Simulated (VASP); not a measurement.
A run of VASP 6.6.1 is set up as follows.

The input INCAR:

```
SYSTEM = C8N
PREC = Accurate ; ENCUT = 520
EDIFF = 1E-7 ; ISMEAR = 0
SIGMA = 0.05 ; LREAL = Auto
LASPH = .True. ; NELM = 80
ALGO = Normal ; ISIF = 2
LWAVE = .False. ; LCHARG = .False.
LDIPOL = .True. ; IDIPOL = 3
DIPOL = 0.5 0.5 0.314 ; GGA = PE
IVDW = 12 ; NBANDS = 52
```

Contents of KPOINTS:

```
regular mesh
0
Gamma
  6 6 1
  0 0 0
```

The input POSCAR:

```
C8N
1.0
    4.9298867130      0.0000000000      0.0000000000
   -0.0081547558      4.4132984516      0.0000000000
    0.0000000000      0.0000000000     23.6150337471
C N
16 2
Direct
    0.3745684085      0.7405378974      0.1693836241
    0.8745684085      0.7405378974      0.1693836241
    0.1243974091      0.6365956441      0.1924179608
    0.6243974091      0.6365956441      0.1924179608
    0.1240513173      0.4291046681      0.2385492690
    0.6240513173      0.4291046681      0.2385492690
    0.3738803179      0.3251624149      0.2615836057
    0.8738803179      0.3251624149      0.2615836057
    0.3735338584      0.1126520408      0.3077166148
    0.8735338584      0.1126520408      0.3077166148
    0.1233638388      0.0072945126      0.3296949545
    0.6233638388      0.0072945126      0.3296949545
    0.1229920122      0.7810454900      0.3756054437
    0.6229920122      0.7810454900      0.3756054437
    0.3728273188      0.6826774530      0.3944535437
    0.8728273188      0.6826774530      0.3944535437
    0.7478273188      1.1826774530      0.5299604430
    0.7478273188      1.1826774530      0.5765409397
```

Potentials or basis: VASP PAW PBE potentials, release 64 (C, N).

Command:

```console
$ cat potpaw_PBE.64/C/POTCAR potpaw_PBE.64/N/POTCAR > POTCAR
$ mpirun -np 1 vasp_std > vasp.out
```

**Question.** What does it give for the band gap on the k mesh?

**Answer.** Zero (bands 37 and 38 overlap by 0.03 eV).

**Question.** Estimate the dispersion energy per atom.

**Answer.** -0.108 eV.

Forces in eV/Å, atoms in the order of the input:
```
C   -0.002 -1.164  1.517
C    0.004 -1.166  1.518
C    0.000  1.863 -2.300
C    0.000  1.867 -2.304
C    0.003 -0.841  0.990
C    0.002 -0.841  0.990
C    0.002  0.154 -0.212
C    0.002  0.154 -0.212
C   -0.010 -0.025 -0.001
C    0.000 -0.021 -0.001
C   -0.003  0.040 -0.041
C    0.005  0.033 -0.031
C   -0.006 -0.016  0.036
C   -0.006 -0.050  0.069
C   -0.006 -0.008  0.035
C    0.019  0.021  0.004
N   -0.004 -0.009 -2.163
N    0.001  0.008  2.104
```

Caveat: the standard files for N, O and F lose accuracy on very short bonds.

Time and hardware: the PBE+D3(BJ) single point behind this (18 atoms in its input) took 17 min on one MPI rank of AMD EPYC 9R45 (Zen 5). The host was shared with other jobs.
